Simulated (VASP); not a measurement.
Crystal: Mo.

```
CELL_PARAMETERS angstrom
2.82448 -0.01805 -0.04836
-1.42787 2.31755 0.01455
-0.04517 -0.01038 2.53733
ATOMIC_POSITIONS crystal
Mo 0.00000 0.00000 0.50000
```

| Quantity | Value |
| --- | --- |
| Program | VASP 6.6.1 |
| Task | relaxation of cell and atoms |
| Functional | PBEsol |
| Potentials or basis | VASP PAW PBE potentials, release 64 (Mo_sv) |
| Cutoff | 600 eV |
| k mesh | 11 × 11 × 10 |
| Occupations | fermi-dirac, width 0.05 eV |
| Spin | no spin polarisation |

At the start: pressure -3.6 GPa; volume 16.54 Å³/atom.

How do energy, volume and symmetry change on relaxing?

Over 37 steps the energy falls by 862.6 meV/atom and the volume is 15.35 Å³/atom (-7.2 %); space group C2/m (No. 12, to 0.1 Å) before, Im-3m (No. 229, to 0.1 Å).

Step by step:
```tsv
step	energy change (eV)	largest force (eV/Å)	pressure (GPa)	volume (Å³)
1	0.0000	0.0000	-3.57	16.54
2	0.0054	0.0000	10.59	15.66
3	-0.0154	0.0000	2.33	16.12
4	-0.0405	0.0000	-0.04	16.30
5	-0.1394	0.0000	-5.77	16.71
6	-0.2511	0.0000	-9.89	16.98
7	-0.2501	0.0000	-9.79	16.99
8	-0.2514	0.0000	-9.93	17.00
9	-0.2552	0.0000	-10.28	17.02
10	-0.2617	0.0000	-11.18	17.06
11	-0.2709	0.0000	-12.58	17.15
12	-0.2756	0.0000	-14.98	17.29
13	-0.2758	0.0000	-14.13	17.24
14	-0.2851	0.0000	-14.03	17.21
15	-0.3128	0.0000	-13.52	17.12
16	-0.3666	0.0000	-12.68	16.94
17	-0.4670	0.0000	-10.21	16.58
18	-0.6282	0.0000	-3.29	15.87
19	-0.7187	0.0000	21.62	14.42
20	-0.7319	0.0000	13.86	14.77
21	-0.7872	0.0000	8.41	14.98
22	-0.8459	0.0000	-1.40	15.44
23	-0.8481	0.0000	-3.07	15.53
24	-0.8547	0.0000	-1.08	15.42
25	-0.8583	0.0000	1.33	15.28
26	-0.8583	0.0000	1.75	15.26
27	-0.8603	0.0000	0.36	15.33
28	-0.8611	0.0000	-0.93	15.40
29	-0.8620	0.0000	-0.13	15.36
30	-0.8623	0.0000	0.70	15.32
31	-0.8625	0.0000	0.00	15.36
32	-0.8625	0.0000	-0.04	15.36
33	-0.8625	0.0000	-0.01	15.36
34	-0.8625	0.0000	0.04	15.35
35	-0.8625	0.0000	0.07	15.35
36	-0.8626	0.0000	0.07	15.35
37	-0.8626	0.0000	0.06	15.35
```

Final structure:
```cif
data_structure
_symmetry_space_group_name_H-M 'P 1'
_symmetry_Int_Tables_number 1
_cell_length_a 3.1253
_cell_length_b 2.7237
_cell_length_c 2.6930
_cell_angle_alpha 70.721
_cell_angle_beta 125.121
_cell_angle_gamma 125.027
_cell_volume 15.35
loop_
_atom_site_label
_atom_site_type_symbol
_atom_site_fract_x
_atom_site_fract_y
_atom_site_fract_z
_atom_site_occupancy
Mo1 Mo 0.00000 0.00000 0.50000 1
```

Caveat: the PAW data sets were made with another functional, which shifts forces and pressure a little.

Run time: the PBEsol cell relaxation behind this took 15 min on one MPI rank of Intel Xeon Platinum 8559C (Emerald Rapids). Command: `mpirun -np 1 vasp_std > vasp.out`. The host was shared with other jobs.
